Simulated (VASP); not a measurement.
# Mg4SiGe (an interface model) in VASP: single point with PBE

Aim: the single point of Mg4SiGe (an interface model) with PBE.

Program: VASP 6.6.1. These are calculated values, not measurements. Logs are shortened: lines on timing, memory, paths and dates and some standing lists are left out, and cuts for length are marked.

### 1 The cell of the first run

The cell holds layers of an interface, 12 atoms: a = 4.500 Å, b = 4.500 Å, c = 14.985 Å, α = 81.36°, β = 98.64°, γ = 120.00°.

### 2 Single point, PBE

Input file INCAR:

```
  ALGO = Normal
  EDIFF = 1E-6
  ENCUT = 520
  GGA = PE
  GGA_COMPAT = F
  ISIF = 2
  ISMEAR = 0
  LASPH = T
  LCHARG = T
  LELF = T
  LREAL = F
  LVHAR = T
  LWAVE = F
  NBANDS = 38
  NELM = 120
  PREC = Accurate
  SIGMA = 0.03
```

Input file KPOINTS:

```
k-points
0
Gamma
  6 6 6
```

Input file POSCAR:

```
Mg4SiGe
1.0
    4.5004463055      0.0000000290     -0.0000003431
   -2.2502231779      3.8975008144      0.0000003431
   -2.2502220360      1.2991662789     14.7576792520
Mg Si Ge
8 2 2
Direct
    0.0002018978     -0.0002018978      0.0006066302
    0.3748797706      0.6251202294      0.1246402484
    0.7496161617      0.2503838383      0.2488494219
    0.1242940345     -0.1242940345      0.3728830401
    0.4992279217      0.5007720783      0.4976847019
    0.8746633660      0.1253366340      0.6239910347
    0.2498325663      0.7501674337      0.7494986356
    0.6252680106      0.3747319894      0.8758049685
    0.6874546398      0.3125453602      0.0623648562
    0.4370412925      0.5629587075      0.3111248141
    0.1870477385      0.8129522615      0.5611441522
    0.9374481938      0.0625518062      0.8123455181
```

Potentials or basis: VASP PAW PBE potentials, release 64 (Mg, Si, Ge_d).

On the command line:

```bash
$ cat potpaw_PBE.64/Mg/POTCAR potpaw_PBE.64/Si/POTCAR potpaw_PBE.64/Ge_d/POTCAR > POTCAR
$ mpirun -np 1 vasp_std > vasp.out
```

OUTCAR:

```text
EDIFF = 1E-6
   ENCUT = 520
   GGA = PE
   ISIF = 2
   ISMEAR = 0
   LASPH = T
   LREAL = F
   NELM = 120
   PREC = Accurate

 ion  position               nearest neighbor table
   1  0.000  1.000  0.001-   9 2.75   9 2.75   9 2.75  12 2.78   2 3.18   2 3.18   2 3.18   8 3.18
                             8 3.18   8 3.18
   2  0.375  0.625  0.125-  10 2.75   9 2.76   9 2.76   9 2.76   1 3.18   1 3.18   1 3.18   3 3.18
                             3 3.18   3 3.18
   3  0.750  0.250  0.249-   9 2.75  10 2.76  10 2.76  10 2.76   4 3.18   4 3.18   4 3.18   2 3.18
                             2 3.18   2 3.18
   4  0.124  0.876  0.373-  10 2.75  10 2.75  10 2.75  11 2.78   3 3.18   3 3.18   3 3.18   5 3.18
                             5 3.18   5 3.18
   5  0.499  0.501  0.498-  10 2.75  11 2.76  11 2.76  11 2.76   4 3.18   4 3.18   4 3.18   6 3.20
                             6 3.20   6 3.20
   6  0.875  0.125  0.624-  11 2.76  11 2.76  11 2.76  12 2.78   7 3.19   7 3.19   7 3.19   5 3.20
                             5 3.20   5 3.20
   7  0.250  0.750  0.749-  12 2.76  12 2.76  12 2.76  11 2.78   6 3.19   6 3.19   6 3.19   8 3.20
                             8 3.20   8 3.20
   8  0.625  0.375  0.876-   9 2.75  12 2.76  12 2.76  12 2.76   1 3.18   1 3.18   1 3.18   7 3.20
                             7 3.20   7 3.20
   9  0.687  0.313  0.062-   3 2.75   8 2.75   1 2.75   1 2.75   1 2.75   2 2.76   2 2.76   2 2.76

  10  0.437  0.563  0.311-   2 2.75   5 2.75   4 2.75   4 2.75   4 2.75   3 2.76   3 2.76   3 2.76

  11  0.187  0.813  0.561-   6 2.76   6 2.76   6 2.76   5 2.76   5 2.76   5 2.76   4 2.78   7 2.78

  12  0.937  0.063  0.812-   7 2.76   7 2.76   7 2.76   8 2.76   8 2.76   8 2.76   1 2.78   6 2.78

  LATTYP: Found a trigonal (rhomboedric) cell.
 ALAT       =    14.9846731408
 COS(alpha) =     0.9548989529

  Lattice vectors:

 A1 = (   0.0000011419,  -2.5983345355,  14.7576789089)
 A2 = (   2.2502242695,   1.2991663079,  14.7576789089)
 A3 = (  -2.2502220360,   1.2991662789,  14.7576792520)

Analysis of symmetry for initial positions (statically):
=====================================================================
 Subroutine PRICEL returns:
 Original cell was already a primitive cell.

 Routine SETGRP: Setting up the symmetry group for a
 trigonal (rhombohedral) supercell.

 Subroutine GETGRP returns: Found 12 space group operations
 (whereof  6 operations were pure point group operations)
 out of a pool of 12 trial point group operations.

The static configuration has the point symmetry C_3v.
 The point group associated with its full space group is D_3d.

Analysis of symmetry for dynamics (positions and initial velocities):
=====================================================================
 Subroutine PRICEL returns:
 Original cell was already a primitive cell.

 Routine SETGRP: Setting up the symmetry group for a
 trigonal (rhombohedral) supercell.

 Subroutine GETGRP returns: Found 12 space group operations
 (whereof  6 operations were pure point group operations)
 out of a pool of 12 trial point group operations.

The dynamic configuration has the point symmetry C_3v.
 The point group associated with its full space group is D_3d.

 Subroutine INISYM returns: Found 12 space group operations
 (whereof  6 operations are pure point group operations),
 and found     1 'primitive' translations

----------------------------------------------------------------------------------------

                                     Primitive cell

  volume of cell :     258.8570

  direct lattice vectors                    reciprocal lattice vectors
     4.500446305  0.000000029 -0.000000343     0.222200186  0.128287337  0.022587100
    -2.250223178  3.897500814  0.000000343    -0.000000003  0.256574674 -0.022587100
    -2.250222036  1.299166279 14.757679252     0.000000005 -0.000000003  0.067761333

  length of vectors
     4.500446306  4.500446305 14.984673141     0.257566963  0.257566963  0.067761333

  position of ions in fractional coordinates (direct lattice)
     0.000201898  0.999798102  0.000606630
     0.374879771  0.625120229  0.124640248
     0.749616162  0.250383838  0.248849422
     0.124294034  0.875705966  0.372883040
     0.499227922  0.500772078  0.497684702
     0.874663366  0.125336634  0.623991035
     0.249832566  0.750167434  0.749498636
     0.625268011  0.374731989  0.875804968
     0.687454640  0.312545360  0.062364856
     0.437041292  0.562958708  0.311124814
     0.187047738  0.812952262  0.561144152
     0.937448194  0.062551806  0.812345518

  ion indices of the primitive-cell ions
   primitive index   ion index
                 1           1
                 2           2
                 3           3
                 4           4
                 5           5
                 6           6
                 7           7
                 8           8
                 9           9
                10          10
                11          11
                12          12

----------------------------------------------------------------------------------------

 KPOINTS: k-points

Automatic generation of k-mesh.
 Grid dimensions read from file:
 generate k-points for:    6    6    6

 Generating k-lattice:

  Cartesian coordinates                     Fractional coordinates (reciprocal lattice)
     0.037033364  0.021381223  0.003764517     0.166666667  0.000000000 -0.000000000
    -0.000000001  0.042762446 -0.003764517    -0.000000000  0.166666667  0.000000000
     0.000000001 -0.000000000  0.011293555     0.000000000  0.000000000  0.166666667

  Length of vectors
     0.042927827  0.042927827  0.011293555

  Shift w.r.t. Gamma in fractional coordinates (k-lattice)
     0.000000000  0.000000000  0.000000000

 Subroutine IBZKPT returns following result:
 ===========================================

 Found     32 irreducible k-points:

 Following reciprocal coordinates:
            Coordinates               Weight
  0.000000  0.000000  0.000000      1.000000
  0.166667 -0.000000  0.000000      6.000000
  0.333333  0.000000 -0.000000      6.000000
  0.500000 -0.000000 -0.000000      3.000000
  0.166667  0.166667 -0.000000      6.000000
  0.333333  0.166667 -0.000000     12.000000
[... 16 lines left out ...]
  0.500000  0.500000  0.166667      6.000000
  0.166667 -0.333333  0.166667     12.000000
 [... further k-points ...]
   k-points           NKPTS =     32   k-points in BZ     NKDIM =     32   number of bands    NBANDS=     38
   number of dos      NEDOS =    301   number of ions     NIONS =     12
   total plane-waves  NPLWV = 145152
   dimension x,y,z NGX =    36 NGY =   36 NGZ =  112
   dimension x,y,z NGXF=    72 NGYF=   72 NGZF=  224
   ions per type =               8   2   2
   NGX,Y,Z   is equivalent  to a cutoff of  13.30, 13.30, 12.43 a.u.
   NGXF,Y,Z  is equivalent  to a cutoff of  26.60, 26.60, 24.85 a.u.
 SYSTEM =  unknown system
   PREC   = accura    normal or accurate (medium, high low for compatibility)
   ISTART =      0    job   : 0-new  1-cont  2-samecut
   ICHARG =      2    charge: 1-file 2-atom 10-const
   ISPIN  =      1    spin polarized calculation?
   LNONCOLLINEAR =      F non collinear calculations
   LSORBIT =      F    spin-orbit coupling
   LASPH  =      T    aspherical Exc in radial PAW
   ENCUT  =  520.0 eV  38.22 Ry    6.18 a.u.   8.37  8.37 27.86*2*pi/ulx,y,z
   NELM   =    120;   NELMIN=  2; NELMDL= -5     # of ELM steps
   EDIFF  = 0.1E-05   stopping-criterion for ELM
   LREAL  =      F    real-space projection
[... 7 lines left out ...]
   TEBEG  =    0.0;   TEEND  =   0.0 temperature during run
   PSTRESS=    0.0 pullay stress
   NELECT =      52.0000    total number of electrons
   NUPDOWN=      -1.0000    fix difference up-down
   EMIN   =  10.00;   EMAX   =-10.00  energy-range for DOS
   EFERMI =   0.00;   METHOD = LEGACY
   ISMEAR =     0;   SIGMA  =   0.03  broadening in eV -4-tet -1-fermi 0-gaus
   EFERMI_NEDOS =   21; number of points for ismear=-14 and -15
   IALGO  =     38    algorithm
   IMIX   =      4    mixing-type and parameters
     AMIX     =   0.40;   BMIX     =  1.00
     AMIX_MAG =   1.60;   BMIX_MAG =  1.00
  volume/ion in A,a.u.               =      21.57       145.57
  Fermi-wavevector in a.u.,A,eV,Ry     =   0.958788  1.811847 12.507492  0.919275
  Thomas-Fermi vector in A             =   2.087927
   LORBIT       =      0    0 simple, 1 ext, 2 COOP (PROOUT), +10 PAW based schemes
   GGA     = PE    functional components
   LHFCALC =     F    Hartree Fock is set to
   AEXX    =    0.0000 exact exchange contribution
   IVDW    =     0    specifies the selected vdW correction
   LEPSILON=     F    determine dielectric tensor
   LRPA    =     F    only Hartree local field effects (RPA)
 non-spin polarized calculation
 Gauss-broadening in eV      SIGMA  =   0.03
  energy-cutoff  :      520.00
  volume of cell :      258.86
 maximum number of plane-waves:      7045
 NGX is ok and might be reduce to    36
   NGX = 17   NGY = 17   NGZ = 55

 number of electron      51.9999990 magnetization

 Free energy of the ion-electron system (eV)
  ---------------------------------------------------
  ext. energy  EPLUGINS =         0.00000000
  ---------------------------------------------------
  free energy    TOTEN  =       -34.50709772 eV

  energy without entropy =      -34.50709715  energy(sigma->0) =      -34.50709743

 E-fermi :   3.6434     XC(G=0):  -8.9260

 val. band max:        3.5676613346   @ k =   0.0000   0.0000   0.0000
 cond. band min:       3.7211500729   @ k =   0.5000   0.5000  -0.0000
 fundamental gap:      0.1534887383
 Fermi energy:         3.6434230470

 k-point     1 :       0.0000    0.0000    0.0000
  band No.  band energies     occupation
      1     -20.0798      2.00000
      2     -20.0797      2.00000
      3     -20.0763      2.00000
      4     -20.0763      2.00000
      5     -20.0757      2.00000
      6     -20.0757      2.00000
[... 30 lines left out ...]
     37       6.7604      0.00000
     38       6.7652      0.00000

 k-point     2 :       0.1667   -0.0000    0.0000
  band No.  band energies     occupation
      1     -20.0796      2.00000
      2     -20.0795      2.00000
      3     -20.0764      2.00000
      4     -20.0761      2.00000
      5     -20.0758      2.00000
      6     -20.0754      2.00000
[... 30 lines left out ...]
     37       7.1387      0.00000
     38       7.2464      0.00000

 k-point     3 :       0.3333    0.0000   -0.0000
  band No.  band energies     occupation
      1     -20.0793      2.00000
      2     -20.0790      2.00000
      3     -20.0764      2.00000
      4     -20.0761      2.00000
      5     -20.0756      2.00000
      6     -20.0750      2.00000
[... 30 lines left out ...]
     37       7.7227      0.00000
     38       8.8003      0.00000

 k-point     4 :       0.5000   -0.0000   -0.0000
  band No.  band energies     occupation
      1     -20.0792      2.00000
      2     -20.0788      2.00000
      3     -20.0764      2.00000
      4     -20.0761      2.00000
      5     -20.0754      2.00000
      6     -20.0747      2.00000
[... 30 lines left out ...]
     37       8.7931      0.00000
     38       8.9202      0.00000
[... 703 lines left out ...]
      4     -20.0761      2.00000
      5     -20.0755      2.00000
      6     -20.0750      2.00000
[... 30 lines left out ...]
     37       8.0152      0.00000
     38       8.5003      0.00000

 k-point    23 :       0.5000    0.5000    0.1667
  band No.  band energies     occupation
      1     -20.0792      2.00000
      2     -20.0788      2.00000
      3     -20.0764      2.00000
      4     -20.0761      2.00000
      5     -20.0754      2.00000
      6     -20.0747      2.00000
[... 30 lines left out ...]
     37       7.7055      0.00000
     38       8.5799      0.00000

 k-point    24 :       0.1667   -0.3333    0.1667
  band No.  band energies     occupation
      1     -20.0792      2.00000
      2     -20.0792      2.00000
      3     -20.0763      2.00000
      4     -20.0761      2.00000
      5     -20.0757      2.00000
      6     -20.0752      2.00000
[... 30 lines left out ...]
     37       7.0516      0.00000
     38       7.1069      0.00000

 [... further k-points ...]
[... 5 lines left out ...]
  --------------------------------------------------------------------------------------
  -------------------------------------------------------------------------------------
  Total        0.7799848      0.7799848      0.0291498     -0.0000000      0.0000000     -0.0000001
  in kB        4.8276622      4.8276622      0.1804204     -0.0000000      0.0000002     -0.0000004
  external PRESSURE =       3.2785816 kB  Pullay stress =       0.0000000 kB

 VOLUME and BASIS-vectors are now :
 -----------------------------------------------------------------------------
  energy-cutoff  :      520.00
  volume of cell :      258.86
      direct lattice vectors                 reciprocal lattice vectors
     4.500446305  0.000000029 -0.000000343     0.222200186  0.128287337  0.022587100
    -2.250223178  3.897500814  0.000000343    -0.000000003  0.256574674 -0.022587100
    -2.250222036  1.299166279 14.757679252     0.000000005 -0.000000003  0.067761333

 POSITION                                       TOTAL-FORCE (eV/Angst)
 -----------------------------------------------------------------------------------
     -2.25023      3.89750      0.00895         0.000000     -0.000000      0.000304
     -0.00000      2.59834      1.83940         0.000000     -0.000000      0.000595
      2.25022      1.29917      3.67244        -0.000000      0.000000     -0.000595
     -2.25022      3.89750      5.50289        -0.000000      0.000000     -0.000304
     -0.00000      2.59833      7.34467         0.000000     -0.000000      0.000282
      2.25022      1.29917      9.20866         0.000000     -0.000000      0.000178
     -2.25022      3.89750     11.06086        -0.000000      0.000000     -0.000178
     -0.00000      2.59833     12.92485        -0.000000      0.000000     -0.000282
      2.25022      1.29917      0.92036         0.000000     -0.000000      0.000652
     -0.00000      2.59833      4.59148        -0.000000      0.000000     -0.000652
     -2.25022      3.89750      8.28119        -0.000000      0.000000     -0.001031
      2.25022      1.29917     11.98833         0.000000     -0.000000      0.001031
 -----------------------------------------------------------------------------------
    total drift:                                0.002342     -0.001353     -0.001164

  FREE ENERGIE OF THE ION-ELECTRON SYSTEM (eV)
  ---------------------------------------------------
  free  energy   TOTEN  =       -34.5070977183 eV

  energy  without entropy=      -34.5070971505  energy(sigma->0) =      -34.50709743
```

Wall time 9.1 min (1 thread of Oxide Virtual Turin-like, shared host); peak memory 0.52 GiB.

Results:

- Free energy: -34.5071 eV
- Pressure: 0.3 GPa
- Band gap on the k mesh: 0.15 eV (least direct gap 0.89 eV)
